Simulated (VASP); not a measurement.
# Si (Fd-3m) in VASP: further runs, part 2 of 2

VASP 6.6.1. The steps go on from the part before.

**4. Vibrations by perturbation theory, LDA**

This run uses another cell than the first one, of 19.38 Å³/atom.

The input, INCAR:

```
SYSTEM = Si
  PREC = Accurate
  ENCUT = 500
  EDIFF = 1E-8
  ISMEAR = 0
  SIGMA = 0.01
  LREAL = .False.
  LASPH = .True.
  NELM = 120
  ALGO = Normal
  ISIF = 2
  LWAVE = .False.
  LCHARG = .False.
  GGA = CA
  NBANDS = 11
  IBRION = 8
  NSW = 1
  GGA_COMPAT = .False.
```

The input, KPOINTS:

```
Automatic mesh
0
Gamma
  7 7 7
  0 0 0
```

The input, POSCAR:

```
Si
1.0
    0.0000000000      2.6861484289      2.6861484289
    2.6861484289      0.0000000000      2.6861484289
    2.6861484289      2.6861484289      0.0000000000
Si
2
Direct
    0.7500000000      0.7500000000      0.7500000000
    0.5000000000      0.5000000000      0.5000000000
```

Potentials or basis: VASP PAW LDA potentials, release 64 (Si).

Launch:

```console
$ cat potpaw_LDA.64/Si/POTCAR > POTCAR
$ mpirun -np 1 vasp_std > vasp.out
```

OUTCAR:

```text
SYSTEM = Si
   PREC = Accurate
   ENCUT = 500
   EDIFF = 1E-8
   ISMEAR = 0
   LREAL = .False.
   LASPH = .True.
   NELM = 120
   ISIF = 2
   GGA = CA
   IBRION = 8
   NSW = 1

 ion  position               nearest neighbor table
   1  0.750  0.750  0.750-   2 2.33   2 2.33   2 2.33   2 2.33
   2  0.500  0.500  0.500-   1 2.33   1 2.33   1 2.33   1 2.33

  LATTYP: Found a face centered cubic cell.
 ALAT       =     5.3722968578

  Lattice vectors:

 A1 = (   0.0000000000,   2.6861484289,   2.6861484289)
 A2 = (   2.6861484289,   0.0000000000,   2.6861484289)
 A3 = (   2.6861484289,   2.6861484289,   0.0000000000)

Analysis of symmetry for initial positions (statically):
=====================================================================
 Subroutine PRICEL returns:
 Original cell was already a primitive cell.

 Routine SETGRP: Setting up the symmetry group for a
 face centered cubic supercell.

 Subroutine GETGRP returns: Found 48 space group operations
 (whereof 24 operations were pure point group operations)
 out of a pool of 48 trial point group operations.

The static configuration has the point symmetry T_d .
 The point group associated with its full space group is O_h .

Analysis of symmetry for dynamics (positions and initial velocities):
=====================================================================
 Subroutine PRICEL returns:
 Original cell was already a primitive cell.

[... 458 lines left out ...]

 POSITION                                       TOTAL-FORCE (eV/Angst)
 -----------------------------------------------------------------------------------
      4.02922      4.02922      4.02922         0.000000      0.000000      0.000000
      2.68615      2.68615      2.68615        -0.000000     -0.000000     -0.000000
 -----------------------------------------------------------------------------------
    total drift:                                0.000000      0.000000     -0.000000

  FREE ENERGIE OF THE ION-ELECTRON SYSTEM (eV)
  ---------------------------------------------------
  free  energy   TOTEN  =       -11.9057779410 eV

  energy  without entropy=      -11.9057779410  energy(sigma->0) =      -11.90577794

[... ionic steps 2 to 3 ...]

--------------------------------------- Ionic step        4  -------------------------------------------

 Free energy of the ion-electron system (eV)
  ---------------------------------------------------
  ---------------------------------------------------
  free energy    TOTEN  =        -0.01778887 eV

  energy without entropy =       -0.01778887

------------------------ aborting loop because EDIFF is reached ----------------------------------------

 INTERNAL STRAIN TENSOR  FOR ION    1  DIRECTION 1   (eV/Angst):
 -----------------------------------------------------------------------------
     0.00061  0.00000  0.00000
     0.00000  0.00062-10.39058
     0.00000-10.39058  0.00062

 INTERNAL STRAIN TENSOR FOR ION    2 for displacements in x,y,z  (eV/Angst):
          X           Y           Z          XY          YZ          ZX
  --------------------------------------------------------------------------------
  x    -0.00000    -0.00000    -0.00000     0.00000    10.39058     0.00000
  y     0.00000     0.00000     0.00000     0.00000     0.00000    10.39058
  z    -0.00000    -0.00000    -0.00000    10.39058     0.00000     0.00000

 SECOND DERIVATIVES (NOT SYMMETRIZED)
 ------------------------------------
               1X          1Y          1Z          2X          2Y          2Z
  1X   -14.091439    0.000000    0.000000   14.091439    0.000000    0.000000
  1Y     0.000000  -14.091439    0.000000    0.000000   14.091439    0.000000
  1Z     0.000000    0.000000  -14.091439    0.000000    0.000000   14.091439
  2X    14.091439    0.000000    0.000000  -14.091439    0.000000    0.000000
  2Y     0.000000   14.091439    0.000000    0.000000  -14.091439    0.000000
  2Z     0.000000    0.000000   14.091439    0.000000    0.000000  -14.091439

 Eigenvectors and eigenvalues of the dynamical matrix
 ----------------------------------------------------

   1 f  =   15.660520 THz    98.397950 2PiTHz  522.378725 cm-1    64.766678 meV
             X         Y         Z           dx          dy          dz
      4.029223  4.029223  4.029223     0.000000   -0.707107    0.000000
      2.686148  2.686148  2.686148     0.000000    0.707107    0.000000
[... 21 lines left out ...]
   6 f  =    0.000000 THz     0.000000 2PiTHz    0.000000 cm-1     0.000000 meV
             X         Y         Z           dx          dy          dz
      4.029223  4.029223  4.029223     0.000000    0.000000    0.707107
      2.686148  2.686148  2.686148     0.000000    0.000000    0.707107

--------------------------------------------------------------------------------------------------------

 ELASTIC MODULI CONTR FROM IONIC RELAXATION (kBar)
 Direction    XX          YY          ZZ          XY          YZ          ZX
 --------------------------------------------------------------------------------
 XX          -0.0000     -0.0000     -0.0000      0.0000      0.0000     -0.0000
 YY          -0.0000     -0.0000     -0.0000      0.0000      0.0000     -0.0000
 ZZ          -0.0000     -0.0000     -0.0000      0.0000      0.0000     -0.0000
 XY           0.0000      0.0000      0.0000   -316.6755      0.0000      0.0000
 YZ           0.0000      0.0000      0.0000      0.0000   -316.6755      0.0000
 ZX          -0.0000     -0.0000     -0.0000      0.0000      0.0000   -316.6755
 --------------------------------------------------------------------------------
```

OSZICAR:

```text
N       E                     dE             d eps       ncg     rms          rms(c)
DAV:   1     0.782077936565E+01    0.78208E+01   -0.32652E+03   440   0.577E+02
DAV:   2    -0.116244029699E+02   -0.19445E+02   -0.18924E+02   590   0.848E+01
DAV:   3    -0.121871411260E+02   -0.56274E+00   -0.56166E+00   541   0.136E+01
DAV:   4    -0.121916617329E+02   -0.45206E-02   -0.45201E-02   529   0.153E+00
[... 21 lines left out ...]
RMM:   6    -0.177893910764E-01   -0.65993E-06   -0.87583E-07  2407   0.898E-04    0.126E-03
RMM:   7    -0.177887004199E-01    0.69066E-06    0.32187E-07  2425   0.303E-04    0.504E-05
RMM:   8    -0.177889023223E-01   -0.20190E-06    0.79558E-08  2493   0.679E-05    0.231E-05
RMM:   9    -0.177888907625E-01    0.11560E-07   -0.17150E-07  2519   0.382E-05    0.487E-06
RMM:  10    -0.177888801758E-01    0.10587E-07   -0.62188E-08  2565   0.285E-05    0.338E-06
RMM:  11    -0.177888703414E-01    0.98344E-08   -0.62140E-09  2270   0.257E-05    0.254E-07
 Linear response finished
```

Run time: 20 s. Hardware: 1 thread of Intel Xeon 8481C, shared host; peak memory 0.18 GiB.

What came out:

- Highest phonon frequency at Γ: 522 cm⁻¹

Phonon frequencies in cm⁻¹ (negative: imaginary):
| q point | frequencies |
| --- | --- |
| (0.000, 0.000, 0.000) | 0 0 0 522 522 522 |

Caveat: the cell stands under pressure or tension, which shifts response properties.
